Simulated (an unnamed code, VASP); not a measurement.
Two plane-wave programs on BN

The input INCAR:

```
SYSTEM = BN
ALGO = Normal
EDIFF = 1E-6
ENCUT = 600
GGA = CA
GGA_COMPAT = .FALSE.
ISIF = 2
ISMEAR = 0
LASPH = .TRUE.
LCHARG = .FALSE.
LREAL = .FALSE.
LWAVE = .FALSE.
NBANDS = 11
NELM = 120
PREC = Accurate
SIGMA = 0.02
```

The input KPOINTS:

```
k-points
0
G
  12 12 12
  0 0 0
```

The input POSCAR:

```
BN
1.0
    0.0000000000      1.7899143218      1.7899143218
    1.7899143218      0.0000000000      1.7899143218
    1.7899143218      1.7899143218      0.0000000000
B N
1 1
Direct
    0.0000000000      0.0000000000      0.0000000000
    0.2500000000      0.2500000000      0.2500000000
```

Input for the unnamed code:

```yaml
crystal:
  lattice:
    - [0.0, 1.7899143218, 1.7899143218]
    - [1.7899143218, 0.0, 1.7899143218]
    - [1.7899143218, 1.7899143218, 0.0]
  atoms:
    - { symbol: B, position: [0.0, 0.0, 0.0] }
    - { symbol: "N", position: [0.25, 0.25, 0.25] }
basis:
  ecutwfc: 420
kpoints:
  mp_grid: { grid: [12, 12, 12] }
  band_path:
    path:
      - [[0.0, 0.0, 0.0], [-0.5, -0.5, 0.0], [-0.375, -0.375, 0.25]]
      - [[-0.375, 0.0, 0.375], [0.0, 0.0, 0.0], [0.0, 0.0, 0.5], [-0.5, -0.25, 0.25], [-0.5, -0.5, 0.0]]
    npoints: 10
hamiltonian:
  xc: lda
  pseudopotentials: { kind: paw, paw: { folder: soft_1 } }
scf:
  occupations: { method: gaussian, width: 0.02 }
  n_extra_bands: 7
output:
  forces: true
  stress: true
  eigenvalues: true
```

Alike in both runs: task single point; functional LDA; k mesh 12 × 12 × 12; occupations gaussian, width 0.02 eV; no spin polarisation.

```csv
,VASP,unnamed code
version,VASP 6.6.1,unnamed code
potentials or method,"VASP PAW LDA potentials, release 64 (B, N), cutoff 600 eV","scalar-relativistic, plane waves, PAW"
valence electrons in the cell,8,8
```

|  | VASP | unnamed code | unnamed code less VASP |
| --- | --- | --- | --- |
| gap on the k mesh at the Fermi level (eV) | 4.38 | 4.39 | +0.011 |
| least direct gap on the mesh (eV) | 8.82 | 8.83 | +0.006 |
| pressure (GPa) | 1.0 | 0.0 | -1.01 |

LDA's correlation is that of Perdew and Zunger in VASP and of Perdew and Wang (1992) in the unnamed code.

Time and hardware:

- unnamed code: 0.35 s of wall time on 4 threads of an Intel Xeon 6975P-C (Granite Rapids), started by `dft run input.yaml --threads 4 --pin off --max-ram 10240MiB --backend cpu --events-out ev --progress --plain --runs-dir out`.

Each run was timed once on a host shared with other jobs, which can slow it. A run may also have computed things that aren't shown. The unnamed code was a development build.
